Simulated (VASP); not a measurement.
LaP, 2 atoms in the cell. It takes space group Fm-3m (No. 225, cubic). The conventional cell has a = 5.685 Å, b = 5.685 Å, c = 5.685 Å, α = 90.00°, β = 90.00°, γ = 90.00°. Within 3.7 Å of La (site symmetry m-3m) lie 6 P at 2.84 Å. P (site symmetry m-3m) has 6 La at 2.84 Å within 3.7 Å. 

* Program: VASP 6.6.1
* Task: single point
* Functional: PBEsol
* Dispersion: D3(BJ)
* Potentials or basis: VASP PAW PBE potentials, release 64 (La, P)
* Cutoff: 500 eV
* k mesh: 14 × 14 × 14
* Occupations: gaussian, width 0.1 eV
* Spin: no spin polarisation
* Dipole correction: no
* Further INCAR settings: ALGO = Normal; EDIFF = 1e-06; NBANDS = 15

Potentials or basis: VASP PAW PBE potentials, release 64 (La, P).

The run is started by

```sh
$ cat potpaw_PBE.64/La/POTCAR potpaw_PBE.64/P/POTCAR > POTCAR
$ mpirun -np 1 vasp_std > vasp.out
```

Hardware: 1 thread of Intel(R) Xeon(R) Processor (Emerald Rapids), on a shared host.

Problem. Estimate the wall time of this run.

Solution. It took 72 s on 1 thread of Intel(R) Xeon(R) Processor (Emerald Rapids), on a shared host, peak memory 0.25 GiB. Counts: scf iterations 15, k points 104.
